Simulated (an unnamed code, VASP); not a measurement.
# One calculation of AgBr, two programs

```
Ag Br
1.0
     0.00000    2.82713    2.82713
     2.82713    0.00000    2.82713
     2.82713    2.82713    0.00000
Ag Br
1 1
Direct
  0.50000 0.50000 0.50000
  0.00000 0.00000 0.00000
```

Change from the starting cell: volume scaled by 0.94, crystal datasets.

Alike in both runs: task electric field gradients; functional PBE; k mesh 7 × 7 × 7; occupations fermi-dirac, width 0.03 eV; no spin polarisation.

```csv
,VASP,unnamed code
version,VASP 6.6.1,unnamed code
potentials or method,"VASP PAW PBE potentials, release 64 (Ag, Br), cutoff 400 eV","all-electron PAW with datasets made for the crystal, scalar-relativistic"
```

```csv
,VASP,unnamed code,unnamed code less VASP
pressure (GPa),4.7,4.9,+0.25
```

The unnamed code ran all-electron here, and VASP with PAW potentials.

Run times:

|  | VASP | unnamed code |
| --- | --- | --- |
| wall time | not given | 2.6 s |
| run on | 1 core | 1 thread |
| processor | Intel Xeon 6975P-C | Intel Xeon 6975P-C (Granite Rapids) |
| launch command | `mpirun -np 1 vasp_std > vasp.out` | `dft run input.yaml --threads 1 --pin off --max-ram 3072MiB --backend cpu --events-out ev --progress --plain --runs-dir out` |

Each run was timed once on a shared host, so it is rough. A time includes anything else that the run computed. The unnamed code was a development build. These times show the scale of the cost.
